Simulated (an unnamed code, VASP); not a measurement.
## One calculation of Ba2ZnP2, two programs

Contents of INCAR:

```
  PREC = Accurate
  ENCUT = 500
  EDIFF = 1E-7
  ISMEAR = 0
  SIGMA = 0.2
  LREAL = F
  LASPH = T
  NELM = 120
  ALGO = Normal
  ISIF = 3
  LWAVE = F
  LCHARG = F
  GGA = PE
  IBRION = 2
  NSW = 36
  EDIFFG = -0.08
  GGA_COMPAT = F
  NELMIN = 4
```

File KPOINTS:

```
Automatic mesh
0
Gamma
  4 4 2
```

Contents of POSCAR:

```
Ba2ZnP2
1.0
    4.3156363000      0.0000000000      0.0000000000
   -2.1578181500      3.7374506700      0.0000000000
    0.0000000000      0.0000000000      8.0139716900
Ba Zn P
2 1 2
Direct
    0.0000000000      0.0000000000      0.6427132100
    0.6666666700      0.3333333300      0.1900936100
    0.3333333300      0.6666666700      0.7848865700
    0.6666666700      0.3333333300      0.5465252100
    0.6666666700      0.3333333300      0.7890442400
```

Input for the unnamed code:

```yaml
crystal:
  lattice:
    - [4.3156363, 0.0, 0.0]
    - [-2.15781815, 3.73745067, 0.0]
    - [0.0, 0.0, 8.01397169]
  atoms:
    - { symbol: Ba, position: [0.0, 0.0, 0.64271321] }
    - { symbol: Ba, position: [0.66666667, 0.33333333, 0.19009361] }
    - { symbol: Zn, position: [0.33333333, 0.66666667, 0.78488657] }
    - { symbol: P, position: [0.66666667, 0.33333333, 0.54652521] }
    - { symbol: P, position: [0.66666667, 0.33333333, 0.78904424] }
basis:
  ecutwfc: 420
kpoints:
  mp_grid: { grid: [4, 4, 2] }
hamiltonian:
  xc: pbe
scf:
  occupations: { method: gaussian, width: 0.2 }
  lower_state_search: "off"
output:
  forces: true
  stress: true
  eigenvalues: true
relax:
  adjacent_minimum: "off"
  f_tol: 0.08
  max_steps: 16
  cell: { stress_tol: 0.8 }
```

Alike in both runs: task relaxation of cell and atoms; functional PBE; k mesh 4 × 4 × 2; occupations gaussian, width 0.2 eV; no spin polarisation.

|  | VASP | unnamed code |
| --- | --- | --- |
| version | VASP 6.6.1 | unnamed code |
| potentials or method | VASP PAW PBE potentials, release 64 (Ba_sv, Zn, P) | scalar-relativistic, plane waves, PAW |
| plane-wave cutoff (eV) | 500 | 420 |
| valence electrons in the cell | 42 | 42 |

|  | VASP | unnamed code | unnamed code less VASP |
| --- | --- | --- | --- |
| gap on the k mesh at the Fermi level, each at its own relaxed structure (eV) | 0.42 | 0.50 | +0.076 |
| relaxed volume (Å³/atom) | 37.86 | 37.16 | -0.708 |
| relaxed length of the cell vector where the two differ most in proportion (Å) | 5.161 | 5.127 | -0.0347 |

The k mesh is coarse, so the values compare programs but aren't converged. Neither program's run includes spin-orbit coupling. Noted on VASP's run: the volume moved by over 15 %.

Cost of the runs:

- unnamed code: 42 s of wall time on 1 thread of an Arm Neoverse V2, started by `dft run input.yaml --threads 1 --pin off --max-ram 2560MiB --backend cpu --events-out ev --progress --plain --runs-dir out`.

Each time is that of a single run on a shared host, so it is rough. The unnamed code's time covers its whole relaxation, of 12 steps. The unnamed code was a development build. These times show the scale of the cost.
